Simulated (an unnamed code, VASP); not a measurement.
## One calculation of GdO, two programs

File POSCAR:

```
GdO
1.0
    0.0000000000      2.7000000000      2.7000000000
    2.7000000000      0.0000000000      2.7000000000
    2.7000000000      2.7000000000      0.0000000000
Gd O
1 1
Direct
    0.0000000000      0.0000000000      0.0000000000
    0.2500000000      0.2500000000      0.2500000000
```

The input INCAR.step1:

```
PREC = Accurate
ENCUT = 520
EDIFF = 1E-5
ISMEAR = -1
SIGMA = 0.05
LREAL = False
LASPH = True
NELM = 150
ALGO = Normal
ISIF = 2
LWAVE = True
LCHARG = False
ISPIN = 2
MAGMOM = 7 0
LORBIT = 11
LMAXMIX = 6
GGA = PE
NBANDS = 23
KPAR = 4
```

File INCAR.step2:

```
PREC = Accurate
ENCUT = 520
EDIFF = 1E-7
ISMEAR = -1
SIGMA = 0.05
LREAL = False
LASPH = True
NELM = 150
ALGO = Normal
ISIF = 2
LWAVE = False
LCHARG = False
ISPIN = 2
MAGMOM = 7 0
LORBIT = 11
LMAXMIX = 6
GGA = PS
LHFCALC = True
AEXX = 0.25
HFSCREEN = 0.207
PRECFOCK = Normal
ISTART = 1
NBANDS = 23
KPAR = 4
```

KPOINTS

```
Automatic mesh
0
Gamma
  5 5 5
```

Contents of input:

```
crystal:
  lattice:
    - [0.0, 2.7, 2.7]
    - [2.7, 0.0, 2.7]
    - [2.7, 2.7, 0.0]
  atoms:
    - { symbol: Gd, position: [0.0, 0.0, 0.0], spin: 7.0 }
    - { symbol: O, position: [0.25, 0.25, 0.25] }
hamiltonian:
  xc:
    exchange: hjs_pbesol
    correlation: pbesol
    exx: { coeff: 0.25, omega: 0.207 }
  pseudopotentials: { kind: paw }
magnetization:
  spin_polarized: true
kpoints:
  mp_grid: { grid: [5, 5, 5] }
  band_path:
    path:
      - [[0.0, 0.0, 0.0], [0.5, 0.0, 0.5], [0.5, 0.25, 0.75], [0.375, 0.375, 0.75], [0.0, 0.0, 0.0], [0.5, 0.5, 0.5], [0.625, 0.25, 0.625], [0.5, 0.25, 0.75], [0.5, 0.5, 0.5], [0.375, 0.375, 0.75]]
      - [[0.625, 0.25, 0.625], [0.5, 0.0, 0.5]]
    npoints: 4
scf:
  occupations: { method: fermi_dirac, width: 0.05 }
  n_extra_bands: 6
output:
  forces: true
  stress: true
  eigenvalues: true
  fatbands: false
```

Alike in both runs: functional PBEsol-based screened hybrid with a share of 0.25 of exact exchange and HFSCREEN = 0.207; k mesh 5 × 5 × 5; occupations fermi-dirac, width 0.05 eV; collinear spin.

```csv
,VASP,unnamed code
version,VASP 6.6.1,unnamed code
potentials or method,"VASP PAW PBE potentials, release 64 (Gd, O)",unnamed-code PAW
plane-wave cutoff (eV),520,420
valence electrons in the cell,24,24
task,single point,band structure
```

VASP gave:

* gap on the k mesh at the Fermi level (eV): none
* pressure (GPa): -4.7
* net moment per atom (μB): 3.99
* size of the moment on the site where the two differ most (μB): 7.08

Which values does the unnamed code return?

gap on the k mesh at the Fermi level (eV): none; pressure (GPa): -4.9; net moment per atom (μB): 3.99; size of the moment on the site where the two differ most (μB): 7.03.

VASP's potentials were made for PBE, not for PBEsol-based screened hybrid. Site moments also hang on the region over which each program counts them. A gap of «none» marks a metal or a gap that the smearing closes.

The k mesh is coarse, so the values compare programs but aren't converged. Spin-orbit coupling is off throughout. Noted on the unnamed code's run: the magnetic or orbital state may not be the lowest.

Run times:

- unnamed code: 145 s of wall time on 1 NVIDIA H100 GPU, with 2 threads of an AMD EPYC 7R13 (Zen 3).

Each run was timed once on a host shared with other jobs, which can slow it. A time includes anything else that the run computed. The unnamed code was a development build. These times show the scale of the cost.
